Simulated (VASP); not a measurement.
Set up this calculation in VASP 6.6.1, as the native input.

| Item | Value |
| --- | --- |
| Task | single point |
| Functional | PBE |
| Dispersion | D3(BJ) |
| Potentials or basis | VASP PAW PBE potentials, release 64 (Zr_sv, S) |
| Cutoff | 400 eV |
| k mesh | 9 × 9 × 1 |
| Occupations | gaussian, width 0.05 eV |
| Spin | no spin polarisation |
| Dipole correction | yes |
| Further INCAR settings | ALGO = Normal; EDIFF = 1e-06; NBANDS = 33; NELMDL = -8 |

The structure of ZrS2 lies in POSCAR:

```
ZrS2
1.0
    3.5417231155      0.0000000000      0.0000000000
   -1.7708615578      3.0672221911      0.0000000000
    0.0000000000      0.0000000000     23.8028223139
Zr S
2 4
Direct
    0.0000000000      0.0000000000      0.2552514781
    0.0000000000      0.0000000000      0.5615769659
    0.3333333333      0.6666666667      0.3214497447
    0.3333333333      0.6666666667      0.1890532114
    0.3333333333      0.6666666667      0.6277752326
    0.3333333333      0.6666666667      0.4953786993
```

These files were run (other wordings do the same):

INCAR

```
SYSTEM = ZrS2
  PREC = Accurate
  ENCUT = 400
  EDIFF = 1E-6
  ISMEAR = 0
  SIGMA = 0.05
  LREAL = .FALSE.
  LASPH = .TRUE.
  NELM = 120
  ALGO = Normal
  ISIF = 2
  LWAVE = .FALSE.
  LCHARG = .FALSE.
  LDIPOL = .TRUE.
  IDIPOL = 3
  DIPOL = 0.5 0.5 0.408
  GGA = PE
  IVDW = 12
  NBANDS = 33
  GGA_COMPAT = .FALSE.
  NELMDL = -8
```

KPOINTS

```
regular mesh
0
G
  9 9 1
  0 0 0
```

Potentials or basis: VASP PAW PBE potentials, release 64 (Zr_sv, S).

Launch:

```bash
$ cat potpaw_PBE.64/Zr_sv/POTCAR potpaw_PBE.64/S/POTCAR > POTCAR
$ mpirun -np 1 vasp_std > vasp.out
```

It gave:

```yaml
Largest_force: 0.048 eV/Å
Band_gap_on_the_k_mesh: 0.90 eV (least direct gap 1.17 eV)
Dispersion_energy_per_atom: -0.276 eV
```

It took 89 s on 1 thread of Intel(R) Xeon(R) Processor (Emerald Rapids) (shared host), peak memory 0.31 GiB.
